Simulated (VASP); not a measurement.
Write the native input for VASP 6.6.1 that does the following.

```
Task                   : single point
Functional             : PBE
Dispersion             : D3(BJ)
Potentials or basis    : VASP PAW PBE potentials, release 64 (Hf_pv, S)
Cutoff                 : 400 eV
k mesh                 : 9 × 9 × 1
Occupations            : gaussian, width 0.02 eV
Spin                   : no spin polarisation
Dipole correction      : yes
Further INCAR settings : ALGO = Normal; EDIFF = 1e-06; NBANDS = 18; NELMDL = -8
```

The structure of HfS2 lies in POSCAR:

```
HfS2
1.0
    3.4010000000      0.0000000000      0.0000000000
   -1.7005000000      2.9453523983      0.0000000000
    0.0000000000      0.0000000000     32.0000000000
Hf S
1 2
Direct
    0.0000000000      0.0000000000      0.5000000000
    0.3333333333      0.6666666667      0.5442968750
    0.6666666667      0.3333333333      0.4557031250
```

One way to write it, as run:

INCAR

```
ALGO = Normal
DIPOL = 0.5 0.5 0.500
EDIFF = 1E-6
ENCUT = 400
GGA = PE
GGA_COMPAT = F
IDIPOL = 3
ISIF = 2
ISMEAR = 0
IVDW = 12
LASPH = T
LCHARG = T
LDIPOL = T
LELF = T
LREAL = F
LVACPOTAV = T
LVHAR = T
LWAVE = F
NBANDS = 18
NELM = 120
NELMDL = -8
PREC = Accurate
SIGMA = 0.02
```

KPOINTS

```
k-points
0
Gamma
  9 9 1
```

Potentials or basis: VASP PAW PBE potentials, release 64 (Hf_pv, S).

Launch:

```bash
$ cat potpaw_PBE.64/Hf_pv/POTCAR potpaw_PBE.64/S/POTCAR > POTCAR
$ mpirun -np 1 vasp_std > vasp.out
```

Results of the run:

```yaml
Largest_force: 2.017 eV/Å
Band_gap_on_the_k_mesh: 0.78 eV (least direct gap 1.94 eV)
Dispersion_energy_per_atom: -0.263 eV
```

Caveat: semilocal functionals underestimate gaps, and a narrow one can read as zero; spin-orbit coupling is left out, which moves the levels of the heavy elements.

It took 100 s on 1 thread of Intel Xeon 8481C, on a shared host, peak memory 0.36 GiB.
